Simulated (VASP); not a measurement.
# BP (F-43m) in VASP: vibrations by perturbation theory with LDA

Aim: the vibrations by perturbation theory of BP with LDA.

All numbers are computed with VASP 6.6.1; they aren't measurements. Logs are shortened: lines on timing, memory, paths and dates and some standing lists are left out, and cuts for length are marked.

### 1 The cell of the first run

Symmetry: F-43m, No. 216, cubic system. Conventional cell: a = 4.535 Å, b = 4.535 Å, c = 4.535 Å, α = 90.00°, β = 90.00°, γ = 90.00°. Within 2.6 Å of B (site symmetry -43m) lie 4 P at 1.96 Å. P (site symmetry -43m) has 4 B at 1.96 Å within 2.6 Å.

### 2 Vibrations by perturbation theory, LDA

INCAR reads:

```
PREC = Accurate
ENCUT = 500
EDIFF = 1E-8
ISMEAR = 0
SIGMA = 0.01
LREAL = F
LASPH = T
NELM = 120
ALGO = Normal
ISIF = 2
LWAVE = F
LCHARG = F
NBANDS = 11
IBRION = 8
NSW = 1
LEPSILON = T
GGA_COMPAT = F
```

KPOINTS reads:

```
Automatic mesh
0
Gamma
  12 12 12
```

POSCAR reads:

```
BP
1.0
    0.0000000000      2.2675000000      2.2675000000
    2.2675000000      0.0000000000      2.2675000000
    2.2675000000      2.2675000000      0.0000000000
B P
1 1
Direct
    0.0000000000      0.0000000000      0.0000000000
    0.2500000000      0.2500000000      0.2500000000
```

Potentials or basis: VASP PAW LDA potentials, release 64 (B, P).

On the command line:

```bash
> cat potpaw_LDA.64/B/POTCAR potpaw_LDA.64/P/POTCAR > POTCAR
> mpirun -np 1 vasp_std > vasp.out
```

OUTCAR:

```text
PREC = Accurate
   ENCUT = 500
   EDIFF = 1E-8
   ISMEAR = 0
   LREAL = F
   LASPH = T
   NELM = 120
   ISIF = 2
   IBRION = 8
   NSW = 1
   LEPSILON = T

 ion  position               nearest neighbor table
   1  0.000  0.000  0.000-   2 1.96   2 1.96   2 1.96   2 1.96
   2  0.250  0.250  0.250-   1 1.96   1 1.96   1 1.96   1 1.96

  LATTYP: Found a face centered cubic cell.
 ALAT       =     4.5350000000

  Lattice vectors:

 A1 = (   0.0000000000,   2.2675000000,   2.2675000000)
 A2 = (   2.2675000000,   0.0000000000,   2.2675000000)
 A3 = (   2.2675000000,   2.2675000000,   0.0000000000)

Analysis of symmetry for initial positions (statically):
=====================================================================
 Subroutine PRICEL returns:
 Original cell was already a primitive cell.

 Routine SETGRP: Setting up the symmetry group for a
 face centered cubic supercell.

 Subroutine GETGRP returns: Found 24 space group operations
 (whereof 24 operations were pure point group operations)
 out of a pool of 48 trial point group operations.

The static configuration has the point symmetry T_d .

Analysis of symmetry for dynamics (positions and initial velocities):
=====================================================================
 Subroutine PRICEL returns:
 Original cell was already a primitive cell.

 Routine SETGRP: Setting up the symmetry group for a
 face centered cubic supercell.

 Subroutine GETGRP returns: Found 24 space group operations
 (whereof 24 operations were pure point group operations)
 out of a pool of 48 trial point group operations.

The dynamic configuration has the point symmetry T_d .

 Subroutine INISYM returns: Found 24 space group operations
 (whereof 24 operations are pure point group operations),
 and found     1 'primitive' translations

----------------------------------------------------------------------------------------

                                     Primitive cell

  volume of cell :      23.3170

  direct lattice vectors                    reciprocal lattice vectors
     0.000000000  2.267500000  2.267500000    -0.220507166  0.220507166  0.220507166
     2.267500000  0.000000000  2.267500000     0.220507166 -0.220507166  0.220507166
     2.267500000  2.267500000  0.000000000     0.220507166  0.220507166 -0.220507166

  length of vectors
     3.206729253  3.206729253  3.206729253     0.381929616  0.381929616  0.381929616

  position of ions in fractional coordinates (direct lattice)
     0.000000000  0.000000000  0.000000000
     0.250000000  0.250000000  0.250000000

  ion indices of the primitive-cell ions
   primitive index   ion index
                 1           1
                 2           2

----------------------------------------------------------------------------------------

 KPOINTS: Automatic mesh

Automatic generation of k-mesh.
 Grid dimensions read from file:
 generate k-points for:   12   12   12

 Generating k-lattice:

  Cartesian coordinates                     Fractional coordinates (reciprocal lattice)
    -0.018375597  0.018375597  0.018375597     0.083333333  0.000000000  0.000000000
     0.018375597 -0.018375597  0.018375597     0.000000000  0.083333333  0.000000000
     0.018375597  0.018375597 -0.018375597     0.000000000  0.000000000  0.083333333
[... 483 lines left out ...]
  ---------------------------------------------------
  free energy    TOTEN  =        -0.56084447 eV

  energy without entropy =       -0.56084447

------------------------ aborting loop because EDIFF is reached ----------------------------------------

--------------------------------------- Ionic step        2  -------------------------------------------

------------------------ aborting loop because EDIFF is reached ----------------------------------------

--------------------------------------- Ionic step        3  -------------------------------------------

------------------------ aborting loop because EDIFF is reached ----------------------------------------

 PIEZOELECTRIC TENSOR FIELD DIRECTION 3  (e Angst)
 -----------------------------------------------------------------------------
    -0.00070  0.18464  0.00000           ( -0.00000  0.07683  0.00000)
     0.18464 -0.00070  0.00000           (  0.07683 -0.00000  0.00000)
     0.00000  0.00000  0.00027           (  0.00000  0.00000 -0.00000)

 PIEZOELECTRIC TENSOR FIELD DIRECTION 3  (C/m^2)
 -----------------------------------------------------------------------------
    -0.00048  0.12687  0.00000
     0.12687 -0.00048  0.00000
     0.00000  0.00000  0.00018

--------------------------------------- Ionic step        4  -------------------------------------------

------------------------ aborting loop because EDIFF is reached ----------------------------------------

[... ionic steps 5 to 6 ...]

--------------------------------------- Ionic step        7  -------------------------------------------

 Free energy of the ion-electron system (eV)
  ---------------------------------------------------
  ---------------------------------------------------
  free energy    TOTEN  =        -0.04127398 eV

  energy without entropy =       -0.04127398

------------------------ aborting loop because EDIFF is reached ----------------------------------------

 INTERNAL STRAIN TENSOR  FOR ION    2  DIRECTION 1   (eV/Angst):
 -----------------------------------------------------------------------------
     0.00435  0.00000  0.00000
     0.00000  0.00014 -6.28259
     0.00000 -6.28259  0.00014

 MACROSCOPIC STATIC DIELECTRIC TENSOR (including local field effects in DFT)
 ------------------------------------------------------
           9.229285     0.000000    -0.000000
          -0.000000     9.229285    -0.000000
           0.000000     0.000000     9.229285
 ------------------------------------------------------

 PIEZOELECTRIC TENSOR (including local field effects)  for field in x, y, z        (e  Angst)
          XX          YY          ZZ          XY          YZ          ZX
  --------------------------------------------------------------------------------
  x     0.00000     0.00000    -0.00000     0.00000     0.18148     0.00000
  y    -0.00000     0.00000    -0.00000     0.00000     0.00000     0.18148
  z     0.00000     0.00000     0.00000     0.18148     0.00000     0.00000

 PIEZOELECTRIC TENSOR (including local field effects)  for field in x, y, z        (C/m^2)
          XX          YY          ZZ          XY          YZ          ZX
  --------------------------------------------------------------------------------
  x     0.00000     0.00000    -0.00000     0.00000     0.12470     0.00000
  y    -0.00000     0.00000    -0.00000     0.00000     0.00000     0.12470
  z     0.00000     0.00000     0.00000     0.12470     0.00000     0.00000

 BORN EFFECTIVE CHARGES (including local field effects) (in |e|, cummulative output)
 ---------------------------------------------------------------------------------
 ion    1
    1    -0.52870     0.00000     0.00000
    2     0.00000    -0.52870     0.00000
    3    -0.00000    -0.00000    -0.52870
 ion    2
    1     0.52870    -0.00000     0.00000
    2    -0.00000     0.52870    -0.00000
    3     0.00000     0.00000     0.52870

 INTERNAL STRAIN TENSOR FOR ION    2 for displacements in x,y,z  (eV/Angst):
          X           Y           Z          XY          YZ          ZX
  --------------------------------------------------------------------------------
  x     0.00000     0.00000     0.00000     0.00000    -6.28259     0.00000
  y     0.00000    -0.00000     0.00000     0.00000     0.00000    -6.28259
  z     0.00000     0.00000     0.00000    -6.28259     0.00000     0.00000

 SECOND DERIVATIVES (NOT SYMMETRIZED)
 ------------------------------------
               1X          1Y          1Z          2X          2Y          2Z
  1X   -18.618875    0.000000    0.000000   18.618875    0.000000    0.000000
  1Y     0.000000  -18.618875    0.000000    0.000000   18.618875    0.000000
  1Z     0.000000    0.000000  -18.618875    0.000000    0.000000   18.618875
  2X    18.623659    0.000000    0.000000  -18.623659    0.000000    0.000000
  2Y     0.000000   18.623659    0.000000    0.000000  -18.623659    0.000000
  2Z     0.000000    0.000000   18.623659    0.000000    0.000000  -18.623659

 Eigenvectors and eigenvalues of the dynamical matrix
 ----------------------------------------------------

   1 f  =   23.829806 THz   149.727084 2PiTHz  794.876753 cm-1    98.552113 meV
             X         Y         Z           dx          dy          dz
      0.000000  0.000000  0.000000     0.000000    0.860942    0.000000
      1.133750  1.133750  1.133750     0.000000   -0.508703    0.000000
[... 21 lines left out ...]
   6 f/i=    0.001341 THz     0.008425 2PiTHz    0.044724 cm-1     0.005545 meV
             X         Y         Z           dx          dy          dz
      0.000000  0.000000  0.000000     0.000000    0.000000   -0.508703
      1.133750  1.133750  1.133750     0.000000    0.000000   -0.860942

--------------------------------------------------------------------------------------------------------

 MACROSCOPIC STATIC DIELECTRIC TENSOR IONIC CONTRIBUTION
 ------------------------------------------------------
           0.116495     0.000000     0.000000
           0.000000     0.116495    -0.000000
           0.000000    -0.000000     0.116495
 ------------------------------------------------------

 ELASTIC MODULI CONTR FROM IONIC RELAXATION (kBar)
 Direction    XX          YY          ZZ          XY          YZ          ZX
 --------------------------------------------------------------------------------
 XX          -0.0000     -0.0000      0.0000     -0.0000      0.0000     -0.0000
 YY          -0.0000     -0.0000     -0.0000     -0.0000     -0.0000     -0.0000
 ZZ           0.0000     -0.0000     -0.0000      0.0000     -0.0000     -0.0000
 XY          -0.0000     -0.0000      0.0000   -155.2322     -0.0000      0.0000
 YZ           0.0000     -0.0000     -0.0000     -0.0000   -155.2322     -0.0000
 ZX          -0.0000     -0.0000     -0.0000      0.0000     -0.0000   -155.2322
 --------------------------------------------------------------------------------

 PIEZOELECTRIC TENSOR IONIC CONTR  for field in x, y, z        (C/m^2)
          XX          YY          ZZ          XY          YZ          ZX
  --------------------------------------------------------------------------------
  x     0.00000    -0.00000    -0.00000    -0.00000    -0.12654    -0.00000
  y    -0.00000    -0.00000    -0.00000     0.00000    -0.00000    -0.12654
  z    -0.00000    -0.00000     0.00000    -0.12654    -0.00000     0.00000
```

It took 4 min on 1 thread of Intel Xeon 8481C, shared host; peak memory 0.27 GiB.

What came out:

```yaml
Electronic_dielectric_tensor_diagonal: 9.23
Born_charges_mean_of_the_diagonal: B -0.53; P +0.53 e
Highest_phonon_frequency_at_Γ_LO-TO_splitting_left_out: 795 cm⁻¹
```

Phonon frequencies in cm⁻¹ (negative: imaginary):
| q point | frequencies |
| --- | --- |
| (0.000, 0.000, 0.000) | 0 0 0 795 795 795 |

Electronic dielectric tensor:
```
9.23 0.00 0.00
0.00 9.23 0.00
0.00 0.00 9.23
```

Born effective charge tensors (e):
atom 1, B
```
-0.53  0.00  0.00
 0.00 -0.53  0.00
 0.00  0.00 -0.53
```
atom 2, P
```
0.53 0.00 0.00
0.00 0.53 0.00
0.00 0.00 0.53
```

Caveat: the cell stands under pressure or tension, which shifts response properties.
